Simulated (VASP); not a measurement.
## Ru4C: relaxation of the atoms with LDA

Ru4C, a slab with vacuum:

```
CELL_PARAMETERS angstrom
2.67406 0.00000 0.00000
-1.33703 2.31580 0.00000
0.00000 0.00000 21.76220
ATOMIC_POSITIONS crystal
Ru 0.66667 0.33333 0.18380
Ru 0.33333 0.66667 0.28092
Ru 0.66667 0.33333 0.37763
Ru 0.33333 0.66667 0.47156
C 0.33333 0.16667 0.53038
```

```
Program                             : VASP 6.6.1
Task                                : relaxation of the atoms
Functional                          : LDA
Potentials or basis                 : VASP PAW LDA potentials, release 64 (Ru_pv, C)
Cutoff                              : 520 eV
k mesh                              : 12 × 12 × 1
Occupations                         : gaussian, width 0.1 eV
Spin                                : no spin polarisation
Dipole correction                   : yes
Atoms held fixed (from 0)           : [0, 1, 2, 3]
Further INCAR settings              : ALGO = Fast; EDIFF = 1e-06; IBRION = 2; EDIFFG = -0.025; NSW = 36
Atoms held along some axes (from 0) : atom 4 along a and b
```

- Energy gained by relaxing: 2.3 meV/atom
- Ionic steps: 3
- Band gap on the k mesh: zero (bands 30 and 31 overlap by 2.33 eV)

Step by step:
```csv
step,energy change (eV),largest force on free atoms (eV/Å),pressure (GPa)
1,0.0000,0.5862,4.76
2,-0.0106,0.1726,3.99
3,-0.0117,0.0011,3.63
```

Final structure:
```
CELL_PARAMETERS angstrom
2.67406 0.00000 0.00000
-1.33703 2.31580 0.00000
0.00000 0.00000 21.76220
ATOMIC_POSITIONS crystal
Ru 0.66667 0.33333 0.18380
Ru 0.33333 0.66667 0.28092
Ru 0.66667 0.33333 0.37763
Ru 0.33333 0.66667 0.47156
C 0.33333 0.16667 0.53229
```

Levels at points of the mesh, in eV from the Fermi level:
| k point | band 27 | band 28 | band 29 | band 30 | band 31 | band 32 |
| --- | --- | --- | --- | --- | --- | --- |
| (0.00, 0.00, 0.00) | -2.18 | -2.06 | -1.50 | -1.41 | -0.75 | -0.35 |
| (0.50, 0.00, 0.00) | -0.89 | 0.80 | 1.02 | 1.05 | 1.06 | 1.48 |
| (0.00, 0.50, 0.00) | -0.58 | -0.16 | 0.75 | 1.19 | 1.46 | 1.49 |

Run time: 13 min on 1 thread of Oxide Virtual Turin-like Processor (shared host), peak memory 0.27 GiB.
